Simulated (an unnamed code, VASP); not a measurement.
**Two plane-wave programs on LaZn2Re2**

POSCAR

```
LaZn2Re2
1.0
    0.0000000000      4.2532298000      0.0000000000
    4.2532298000      0.0000000000      0.0000000000
    2.1266149000      2.1266149000     -5.4577494200
Re La Zn
2 1 2
Direct
    0.7500000000      0.2500000000      0.5000000000
    0.2500000000      0.7500000000      0.5000000000
    0.0000000000      0.0000000000      0.0000000000
    0.3780000000      0.3780000000      0.2440000000
    0.6220000000      0.6220000000      0.7560000000
```

Contents of INCAR.step1:

```
  ALGO = Normal
  EDIFF = 1E-4
  ENCUT = 600
  GGA = PE
  ISMEAR = -1
  LASPH = T
  LCHARG = F
  LREAL = F
  LWAVE = T
  NELM = 100
  PREC = Accurate
  SIGMA = 0.1
```

Contents of INCAR.step2:

```
  ALGO = Normal
  EDIFF = 1E-6
  EDIFFG = -0.01
  ENCUT = 600
  IBRION = 2
  ISIF = 3
  ISMEAR = -1
  ISTART = 1
  LASPH = T
  LCHARG = F
  LMIXTAU = T
  LREAL = F
  LWAVE = F
  METAGGA = R2SCAN
  NELM = 100
  NSW = 60
  PREC = Accurate
  SIGMA = 0.1
```

The input KPOINTS:

```
k-points
0
Gamma
  5 5 5
```

Input for the unnamed code:

```yaml
crystal:
  lattice:
    - [0.0, 4.2532298, 0.0]
    - [4.2532298, 0.0, 0.0]
    - [2.1266149, 2.1266149, -5.45774942]
  atoms:
    - { symbol: Re, position: [0.75, 0.25, 0.5] }
    - { symbol: Re, position: [0.25, 0.75, 0.5] }
    - { symbol: La, position: [0.0, 0.0, 0.0] }
    - { symbol: Zn, position: [0.378, 0.378, 0.244] }
    - { symbol: Zn, position: [0.622, 0.622, 0.756] }
  symmetry: { tolerance: 0.0003 }
kpoints:
  mp_grid: { grid: [5, 5, 5], shift: [0, 0, 0] }
magnetization:
  spin_polarized: false
scf:
  occupations: { method: fermi_dirac }
hamiltonian:
  pseudopotentials: { kind: paw }
  xc: r2scan
basis:
  ecutwfc: 500
output:
  forces: true
  stress: true
  eigenvalues: true
relax:
  max_steps: 40
  cell: {}
```

Alike in both runs: task relaxation of cell and atoms; functional r2SCAN; k mesh 5 × 5 × 5; no spin polarisation.

```csv
,VASP,unnamed code
version,VASP 6.6.1,unnamed code
potentials or method,"VASP PAW PBE potentials, release 64 (Re, La, Zn)",PAW plane waves
plane-wave cutoff (eV),600,500
occupations,"fermi-dirac, width 0.1 eV",fermi-dirac
valence electrons in the cell,49,65
```

The unnamed code gave:

| Quantity | Value |
| --- | --- |
| gap on the k mesh at the Fermi level, each at its own relaxed structure (eV) | none |
| relaxed volume (Å³/atom) | 18.25 |
| relaxed length of the cell vector where the two differ most in proportion (Å) | 6.749 |

Q: Which values does VASP return?

A: gap on the k mesh at the Fermi level, each at its own relaxed structure (eV): none; relaxed volume (Å³/atom): 18.25; relaxed length of the cell vector where the two differ most in proportion (Å): 6.755.

VASP's potentials were made for PBE, not for r2SCAN. A gap of «none» marks a metal or a gap that the smearing closes. VASP's potentials hold 49 valence electrons a cell and the unnamed code's 65, so a difference there can come from the potentials and not from the codes.

Neither program's run includes spin-orbit coupling.
